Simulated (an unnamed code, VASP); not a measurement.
**SnTeSe in VASP and in the unnamed code**

INCAR

```
SYSTEM = SnTeSe
ALGO     = Normal         ! electronic algorithm
DIPOL    = 0.5 0.5 0.292
EDIFF    = 1E-6           ! SCF threshold, eV
ENCUT    = 400            ! plane-wave cutoff, eV
GGA      = PE             ! functional
GGA_COMPAT= .FALSE.      
IDIPOL   = 3            
ISIF     = 2              ! what is computed and relaxed
ISMEAR   = 0              ! smearing method
IVDW     = 12             ! dispersion correction
LASPH    = .TRUE.         ! aspherical terms in the spheres
LCHARG   = .FALSE.        ! write CHGCAR
LDIPOL   = .TRUE.       
LREAL    = .FALSE.        ! projectors in reciprocal space
LWAVE    = .FALSE.        ! write WAVECAR
NBANDS   = 20             ! bands
NELM     = 120            ! most SCF steps
NELMDL   = -8           
PREC     = Accurate       ! precision mode
SIGMA    = 0.1            ! smearing width, eV
```

KPOINTS

```
k-points
0
G
  9 9 1
  0 0 0
```

POSCAR

```
SnTeSe
1.0
    3.6874454893      0.0000000000      0.0000000000
   -1.8437227446      3.1934214688      0.0000000000
    0.0000000000      0.0000000000     21.0779514953
Sn Se Te
1 1 1
Direct
    0.0000000000      0.0000000000      0.3033147196
    0.3333333333      0.6666666667      0.3832417727
    0.3333333333      0.6666666667      0.1897717623
```

Input for the unnamed code:

```yaml
crystal:
  lattice:
    - [3.6874454893, 0.0, 0.0]
    - [-1.8437227446, 3.1934214688, 0.0]
    - [0.0, 0.0, 21.0779514953]
  atoms:
    - { symbol: Sn, position: [0.0, 0.0, 0.3033147196] }
    - { symbol: Se, position: [0.3333333333, 0.6666666667, 0.3832417727] }
    - { symbol: Te, position: [0.3333333333, 0.6666666667, 0.1897717623] }
basis:
  ecutwfc: 420
kpoints:
  mp_grid: { grid: [9, 9, 1] }
hamiltonian:
  xc: pbe
  dispersion: d3bj
scf:
  occupations: { method: gaussian, width: 0.1 }
output:
  forces: true
  eigenvalues: true
efield:
  axis: 3
  dipole_correction: true
  ramp_width: 0.04
```

Alike in both runs: task single point; functional PBE; dispersion D3(BJ); k mesh 9 × 9 × 1; occupations gaussian, width 0.1 eV; no spin polarisation.

|  | VASP | unnamed code |
| --- | --- | --- |
| version | VASP 6.6.1 | unnamed code |
| potentials or method | VASP PAW PBE potentials, release 64 (Sn_d, Se, Te), cutoff 400 eV | scalar-relativistic, plane waves, PAW |
| valence electrons in the cell | 26 | 46 |

```tsv
	VASP	unnamed code	unnamed code less VASP
gap on the k mesh at the Fermi level (eV)	none	none	-
rms of the force components (eV/Å)	0.009	0.009	+0.0003
```

Atom by atom the forces differ by 0.008 eV/Å (rms over components). A gap of «none» marks a metal or a gap that the smearing closes. VASP's potentials hold 26 valence electrons a cell and the unnamed code's 46, so a difference there can come from the potentials and not from the codes.

Spin-orbit coupling is off throughout.

Run times:

|  | VASP | unnamed code |
| --- | --- | --- |
| wall time | not given | 7.6 s |
| run on | 1 core | 1 thread |
| processor | AMD EPYC 7R13 (Zen 3) | Arm Neoverse V1 |
| launch command | `mpirun -np 1 vasp_std > vasp.out` | `dft run input.yaml --threads 1 --pin off --max-ram 3072MiB --backend cpu --events-out ev --progress --plain --runs-dir out` |

Each run was timed once on a shared host, so it is rough. A time includes anything else that the run computed. The unnamed code was a development build. These times show the scale of the cost.
